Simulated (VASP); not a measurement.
# Y3Ge6S (Fm-3m) in VASP: single point with PBE

Aim: the single point of Y3Ge6S with PBE.

All numbers are computed with VASP 6.6.1; they aren't measurements. Logs are shortened: lines on timing, memory, paths and dates and some standing lists are left out, and cuts for length are marked.

## Step 1: The cell of the first run

It takes space group Fm-3m (No. 225, cubic). The conventional cell has a = 9.987 Å, b = 9.987 Å, c = 9.987 Å, α = 90.00°, β = 90.00°, γ = 90.00°. Y (site symmetry m-3m) has 6 Ge at 2.67 Å within 3.5 Å. Y (site symmetry -43m) has 12 Ge at 3.54 Å and 4 Y at 4.32 Å and 4 S at 4.32 Å within 4.6 Å. Ge (site symmetry 4mm) has 1 S at 2.32 Å and 1 Y at 2.67 Å within 3.1 Å. S (site symmetry m-3m) has 6 Ge at 2.32 Å within 3.1 Å.

The cell was generated, and may not be a known phase.

## Step 2: Single point, PBE

File INCAR:

```
  ALGO = Normal
  EDIFF = 1E-7
  ENCUT = 520
  GGA = PE
  ISIF = 2
  ISMEAR = 0
  LASPH = T
  LCHARG = F
  LREAL = F
  LWAVE = F
  NBANDS = 72
  NELM = 60
  PREC = Accurate
  SIGMA = 0.1
```

File KPOINTS:

```
k-points
0
Gamma
  8 8 8
```

File POSCAR:

```
Y3Ge6S
1.0
    0.0000000000      4.9936891708      4.9936891708
    4.9936891708      0.0000000000      4.9936891708
    4.9936891708      4.9936891708      0.0000000000
Y Ge S
3 6 1
Direct
    0.5000000000      0.5000000000      0.5000000000
    0.2500000000      0.2500000000      0.2500000000
    0.7500000000      0.7500000000      0.7500000000
    0.7676535588      0.2323464412      0.2323464412
    0.2323464412      0.7676535588      0.7676535588
    0.2323464412      0.7676535588      0.2323464412
    0.7676535588      0.2323464412      0.7676535588
    0.2323464412      0.2323464412      0.7676535588
    0.7676535588      0.7676535588      0.2323464412
    0.0000000000      0.0000000000      0.0000000000
```

Potentials or basis: VASP PAW PBE potentials, release 64 (Y_sv, Ge_d, S).

Started as:

```sh
$ cat potpaw_PBE.64/Y_sv/POTCAR potpaw_PBE.64/Ge_d/POTCAR potpaw_PBE.64/S/POTCAR > POTCAR
$ mpirun -np 1 vasp_std > vasp.out
```

OUTCAR:

```text
EDIFF = 1E-7
   ENCUT = 520
   GGA = PE
   ISIF = 2
   ISMEAR = 0
   LASPH = T
   LREAL = F
   NELM = 60
   PREC = Accurate

 ion  position               nearest neighbor table
   1  0.500  0.500  0.500-   4 2.67   5 2.67   6 2.67   7 2.67   8 2.67   9 2.67   2 4.32   2 4.32
                             2 4.32   3 4.32   2 4.32   3 4.32   3 4.32   3 4.32
   2  0.250  0.250  0.250-   4 3.54   7 3.54   9 3.54   5 3.54   6 3.54   9 3.54   5 3.54   7 3.54
                             8 3.54   4 3.54   6 3.54   8 3.54   1 4.32   1 4.32   1 4.32   1 4.32
   3  0.750  0.750  0.750-   5 3.54   7 3.54   9 3.54   4 3.54   6 3.54   9 3.54   4 3.54   7 3.54
                             8 3.54   5 3.54   6 3.54   8 3.54   1 4.32   1 4.32   1 4.32   1 4.32
   4  0.768  0.232  0.232-  10 2.32   1 2.67   3 3.54   2 3.54   3 3.54   2 3.54
   5  0.232  0.768  0.768-  10 2.32   1 2.67   3 3.54   3 3.54   2 3.54   2 3.54
   6  0.232  0.768  0.232-  10 2.32   1 2.67   3 3.54   2 3.54   3 3.54   2 3.54
   7  0.768  0.232  0.768-  10 2.32   1 2.67   3 3.54   3 3.54   2 3.54   2 3.54
   8  0.232  0.232  0.768-  10 2.32   1 2.67   3 3.54   2 3.54   3 3.54   2 3.54
   9  0.768  0.768  0.232-  10 2.32   1 2.67   3 3.54   3 3.54   2 3.54   2 3.54
  10  0.000  0.000  0.000-   4 2.32   5 2.32   6 2.32   7 2.32   8 2.32   9 2.32

  LATTYP: Found a face centered cubic cell.
 ALAT       =     9.9873783416

  Lattice vectors:

 A1 = (   0.0000000000,   4.9936891708,   4.9936891708)
 A2 = (   4.9936891708,   0.0000000000,   4.9936891708)
 A3 = (   4.9936891708,   4.9936891708,   0.0000000000)

Analysis of symmetry for initial positions (statically):
=====================================================================
 Subroutine PRICEL returns:
 Original cell was already a primitive cell.

 Routine SETGRP: Setting up the symmetry group for a
 face centered cubic supercell.

 Subroutine GETGRP returns: Found 48 space group operations
 (whereof 48 operations were pure point group operations)
 out of a pool of 48 trial point group operations.

The static configuration has the point symmetry O_h .

Analysis of symmetry for dynamics (positions and initial velocities):
=====================================================================
 Subroutine PRICEL returns:
 Original cell was already a primitive cell.

 Routine SETGRP: Setting up the symmetry group for a
 face centered cubic supercell.

 Subroutine GETGRP returns: Found 48 space group operations
 (whereof 48 operations were pure point group operations)
 out of a pool of 48 trial point group operations.

The dynamic configuration has the point symmetry O_h .

 Subroutine INISYM returns: Found 48 space group operations
 (whereof 48 operations are pure point group operations),
 and found     1 'primitive' translations

----------------------------------------------------------------------------------------

                                     Primitive cell

  volume of cell :     249.0546

  direct lattice vectors                    reciprocal lattice vectors
     0.000000000  4.993689171  4.993689171    -0.100126376  0.100126376  0.100126376
     4.993689171  0.000000000  4.993689171     0.100126376 -0.100126376  0.100126376
     4.993689171  4.993689171  0.000000000     0.100126376  0.100126376 -0.100126376

  length of vectors
     7.062142952  7.062142952  7.062142952     0.173423971  0.173423971  0.173423971

  position of ions in fractional coordinates (direct lattice)
     0.500000000  0.500000000  0.500000000
     0.250000000  0.250000000  0.250000000
     0.750000000  0.750000000  0.750000000
     0.767653559  0.232346441  0.232346441
     0.232346441  0.767653559  0.767653559
     0.232346441  0.767653559  0.232346441
     0.767653559  0.232346441  0.767653559
     0.232346441  0.232346441  0.767653559
     0.767653559  0.767653559  0.232346441
     0.000000000  0.000000000  0.000000000

  ion indices of the primitive-cell ions
   primitive index   ion index
                 1           1
                 2           2
                 3           3
                 4           4
                 5           5
                 6           6
                 7           7
                 8           8
                 9           9
                10          10

----------------------------------------------------------------------------------------

 KPOINTS: k-points

Automatic generation of k-mesh.
 Grid dimensions read from file:
 generate k-points for:    8    8    8

 Generating k-lattice:

  Cartesian coordinates                     Fractional coordinates (reciprocal lattice)
    -0.012515797  0.012515797  0.012515797     0.125000000  0.000000000  0.000000000
     0.012515797 -0.012515797  0.012515797     0.000000000  0.125000000  0.000000000
     0.012515797  0.012515797 -0.012515797     0.000000000  0.000000000  0.125000000

  Length of vectors
     0.021677996  0.021677996  0.021677996

  Shift w.r.t. Gamma in fractional coordinates (k-lattice)
     0.000000000  0.000000000  0.000000000

 Subroutine IBZKPT returns following result:
 ===========================================

 Found     29 irreducible k-points:

 Following reciprocal coordinates:
            Coordinates               Weight
  0.000000  0.000000  0.000000      1.000000
  0.125000  0.000000  0.000000      8.000000
  0.250000  0.000000  0.000000      8.000000
  0.375000  0.000000  0.000000      8.000000
  0.500000  0.000000  0.000000      4.000000
  0.125000  0.125000  0.000000      6.000000
[... 16 lines left out ...]
  0.500000  0.250000  0.125000     48.000000
 -0.375000  0.250000  0.125000     24.000000
 [... further k-points ...]
   k-points           NKPTS =     29   k-points in BZ     NKDIM =     29   number of bands    NBANDS=     72
   number of dos      NEDOS =    301   number of ions     NIONS =     10
   total plane-waves  NPLWV = 157464
   dimension x,y,z NGX =    54 NGY =   54 NGZ =   54
   dimension x,y,z NGXF=   108 NGYF=  108 NGZF=  108
   ions per type =               3   6   1
   NGX,Y,Z   is equivalent  to a cutoff of  12.71, 12.71, 12.71 a.u.
   NGXF,Y,Z  is equivalent  to a cutoff of  25.42, 25.42, 25.42 a.u.
 SYSTEM =  unknown system
   PREC   = accura    normal or accurate (medium, high low for compatibility)
   ISTART =      0    job   : 0-new  1-cont  2-samecut
   ICHARG =      2    charge: 1-file 2-atom 10-const
   ISPIN  =      1    spin polarized calculation?
   LNONCOLLINEAR =      F non collinear calculations
   LSORBIT =      F    spin-orbit coupling
   LASPH  =      T    aspherical Exc in radial PAW
   ENCUT  =  520.0 eV  38.22 Ry    6.18 a.u.  13.13 13.13 13.13*2*pi/ulx,y,z
   NELM   =     60;   NELMIN=  2; NELMDL= -5     # of ELM steps
   EDIFF  = 0.1E-06   stopping-criterion for ELM
   LREAL  =      F    real-space projection
   EDIFFG = 0.1E-05   stopping-criterion for IOM
   NSW    =      0    number of steps for IOM
   IBRION =     -1    ionic relax: 0-MD 1-quasi-New 2-CG
   NFREE  =      0    steps in history (QN), initial steepest desc. (CG)
   ISIF   =      2    stress and relaxation
   ISYM   =      2    0-nonsym 1-usesym 2-fastsym
   POTIM  = 0.5000    time-step for ionic-motion
   TEBEG  =    0.0;   TEEND  =   0.0 temperature during run
   PSTRESS=    0.0 pullay stress
   NELECT =     123.0000    total number of electrons
   NUPDOWN=      -1.0000    fix difference up-down
   EMIN   =  10.00;   EMAX   =-10.00  energy-range for DOS
   EFERMI =   0.00;   METHOD = LEGACY
   ISMEAR =     0;   SIGMA  =   0.10  broadening in eV -4-tet -1-fermi 0-gaus
   EFERMI_NEDOS =   21; number of points for ismear=-14 and -15
   IALGO  =     38    algorithm
   IMIX   =      4    mixing-type and parameters
     AMIX     =   0.40;   BMIX     =  1.00
     AMIX_MAG =   1.60;   BMIX_MAG =  1.00
  volume/ion in A,a.u.               =      24.91       168.07
  Fermi-wavevector in a.u.,A,eV,Ry     =   1.294032  2.445366 22.783213  1.674519
  Thomas-Fermi vector in A             =   2.425640
   LORBIT       =      0    0 simple, 1 ext, 2 COOP (PROOUT), +10 PAW based schemes
   GGA     = PE    functional components
   LHFCALC =     F    Hartree Fock is set to
   AEXX    =    0.0000 exact exchange contribution
   IVDW    =     0    specifies the selected vdW correction
   LEPSILON=     F    determine dielectric tensor
   LRPA    =     F    only Hartree local field effects (RPA)
 non-spin polarized calculation
 Gauss-broadening in eV      SIGMA  =   0.10
  energy-cutoff  :      520.00
  volume of cell :      249.05
 maximum number of plane-waves:      6754
 NGX is ok and might be reduce to    54

 number of electron     122.9999988 magnetization

 Free energy of the ion-electron system (eV)
  ---------------------------------------------------
  ext. energy  EPLUGINS =         0.00000000
  ---------------------------------------------------
  free energy    TOTEN  =       -48.50405645 eV

  energy without entropy =      -48.46894514  energy(sigma->0) =      -48.48650079

 E-fermi :   4.3901     XC(G=0):  -9.9398

 val. band max:        4.3849927286   @ k =   0.2500   0.1250   0.0000
 cond. band min:       4.4054210422   @ k =  -0.3750   0.3750   0.0000
 fundamental gap:      0.0204283136
 Fermi energy:         4.3900711256

 k-point     1 :       0.0000    0.0000    0.0000
  band No.  band energies     occupation
      1     -39.4373      2.00000
      2     -39.4369      2.00000
      3     -37.6076      2.00000
      4     -20.1201      2.00000
      5     -20.1096      2.00000
      6     -20.1096      2.00000
[... 64 lines left out ...]
     71       6.7031      0.00000
     72       6.7179      0.00000
[... 1723 lines left out ...]
     71       6.9733      0.00000
     72       7.0550      0.00000

 [... further k-points ...]

------------------------ aborting loop because EDIFF is reached ----------------------------------------

  FORCE on cell =-STRESS in cart. coord.  units (eV):
  Direction    XX          YY          ZZ          XY          YZ          ZX
  --------------------------------------------------------------------------------------
  -------------------------------------------------------------------------------------
  Total       -0.0530699     -0.0530699     -0.0530699     -0.0000000     -0.0000000     -0.0000000
  in kB       -0.3414004     -0.3414004     -0.3414004     -0.0000000     -0.0000000     -0.0000000
  external PRESSURE =      -0.3414004 kB  Pullay stress =       0.0000000 kB

 VOLUME and BASIS-vectors are now :
 -----------------------------------------------------------------------------
  energy-cutoff  :      520.00
  volume of cell :      249.05
      direct lattice vectors                 reciprocal lattice vectors
     0.000000000  4.993689171  4.993689171    -0.100126376  0.100126376  0.100126376
     4.993689171  0.000000000  4.993689171     0.100126376 -0.100126376  0.100126376
     4.993689171  4.993689171  0.000000000     0.100126376  0.100126376 -0.100126376

 POSITION                                       TOTAL-FORCE (eV/Angst)
 -----------------------------------------------------------------------------------
      4.99369      4.99369      4.99369         0.000000      0.000000     -0.000000
      2.49684      2.49684      2.49684         0.000000     -0.000000     -0.000000
      7.49053      7.49053      7.49053         0.000000      0.000000      0.000000
      2.32053      4.99369      4.99369        -0.001125      0.000000     -0.000000
      7.66685      4.99369      4.99369         0.001125      0.000000     -0.000000
      4.99369      2.32053      4.99369         0.000000     -0.001125     -0.000000
      4.99369      7.66685      4.99369         0.000000      0.001125     -0.000000
      4.99369      4.99369      2.32053         0.000000      0.000000     -0.001125
      4.99369      4.99369      7.66685         0.000000      0.000000      0.001125
      0.00000      0.00000      0.00000         0.000000      0.000000      0.000000
 -----------------------------------------------------------------------------------
    total drift:                                0.000000      0.000000      0.000000

  FREE ENERGIE OF THE ION-ELECTRON SYSTEM (eV)
  ---------------------------------------------------
  free  energy   TOTEN  =       -48.5040564492 eV

  energy  without entropy=      -48.4689451386  energy(sigma->0) =      -48.48650079
```

It took 19 min on 1 thread of Intel Xeon 8481C, shared host; peak memory 0.69 GiB.

Results:

```
Free energy            : -48.5041 eV
Pressure               : 0.0 GPa
Band gap on the k mesh : zero (an odd number of electrons rules out a gap without spin polarisation)
```

Caveat: an odd number of electrons without spin polarisation forces a metal; a magnetic or distorted state may lie lower.

The gap in the log of VASP goes by the Fermi energy; the results here count the filled bands.